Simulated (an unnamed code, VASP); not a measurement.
One calculation of Fe, two programs

```
CELL_PARAMETERS angstrom
2.86337 0.00000 0.00000
-1.43169 2.47975 0.00000
0.00000 0.00000 4.43009
ATOMIC_POSITIONS crystal
Fe 0.33333 0.66667 0.25000
Fe 0.66667 0.33333 0.75000
```

Alike in both runs: task single point; functional r2SCAN; k mesh 6 × 6 × 4; occupations gaussian, width 0.1 eV; collinear spin.

```csv
,VASP,unnamed code
version,VASP 6.6.1,unnamed code
potentials or method,"VASP PAW PBE potentials, release 64 (Fe_sv)","scalar-relativistic, plane waves, PAW"
plane-wave cutoff (eV),760,500
valence electrons in the cell,32,32
```

|  | VASP | unnamed code | unnamed code less VASP |
| --- | --- | --- | --- |
| gap on the k mesh at the Fermi level (eV) | none | none | - |
| pressure (GPa) | -23.3 | -22.9 | +0.45 |
| traceless stress, the component that is largest in VASP (GPa) | 6.22 | 6.22 | +0.001 |
| net moment per atom (μB) | 3.08 | 3.08 | 0.000 |
| size of the moment on the site where the two differ most (μB) | 3.14 | 3.22 | +0.079 |

VASP's potentials were made for PBE, not for r2SCAN. Site moments also hang on the region over which each program counts them. A gap of «none» marks a metal or a gap that the smearing closes. With one functional, cell and mesh, what is left measures potentials, basis and numerics. The unnamed code's warnings: stability check not made.

The k mesh is coarse, so the values compare programs but aren't converged.

Run times:

- unnamed code: 13 s of wall time on 1 thread of an Arm Neoverse V1, started by `dft run input.yaml --threads 1 --pin off --max-ram 2560MiB --backend cpu --events-out ev --progress --plain --runs-dir out`.

Each run was timed once on a host shared with other jobs, which can slow it. A time includes anything else that the run computed. The unnamed code was a development build. These times show the scale of the cost.
